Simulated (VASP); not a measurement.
A run of VASP 6.6.1:

INCAR

```
SYSTEM = CsSi4Sb2
PREC     = Accurate       ! precision mode
ENCUT    = 500            ! plane-wave cutoff, eV
EDIFF    = 1E-6           ! SCF threshold, eV
ISMEAR   = 0              ! smearing method
SIGMA    = 0.2            ! smearing width, eV
LREAL    = .FALSE.        ! projectors in reciprocal space
LASPH    = .TRUE.         ! aspherical terms in the spheres
NELM     = 120            ! most SCF steps
ALGO     = Normal         ! electronic algorithm
ISIF     = 2              ! what is computed and relaxed
LWAVE    = .FALSE.        ! write WAVECAR
LCHARG   = .FALSE.        ! write CHGCAR
GGA      = PE             ! functional
NBANDS   = 26             ! bands
GGA_COMPAT= .FALSE.
```

Contents of KPOINTS:

```
regular mesh
0
G
  3 3 3
  0 0 0
```

Contents of POSCAR:

```
CsSi4Sb2
1.0
    8.4663628383      0.0000000000      0.0000000000
    0.0000000000      8.4663628383      0.0000000000
    0.0000000000      0.0000000000      6.6854607256
Cs Si Sb
1 4 2
Direct
    0.5000000000      0.5000000000      0.0000000000
    0.8722263755      0.5000000000      0.0000000000
    0.1277736245      0.5000000000      0.0000000000
    0.5000000000      0.8722263755      0.0000000000
    0.5000000000      0.1277736245      0.0000000000
    0.5000000000      0.5000000000      0.5000000000
    0.0000000000      0.0000000000      0.0000000000
```

Potentials or basis: VASP PAW PBE potentials, release 64 (Cs_sv, Si, Sb).

Launch:

```bash
$ cat potpaw_PBE.64/Cs_sv/POTCAR potpaw_PBE.64/Si/POTCAR potpaw_PBE.64/Sb/POTCAR > POTCAR
$ mpirun -np 1 vasp_std > vasp.out
```

Hardware: 1 thread of Intel(R) Xeon(R) Processor (Emerald Rapids), with other jobs on the host.

Q: How long does it take, and how much memory?

A: Run time: 90 s on 1 thread of Intel(R) Xeon(R) Processor (Emerald Rapids), with other jobs on the host, peak memory 0.51 GiB. Counts: scf iterations 17, k points 6.
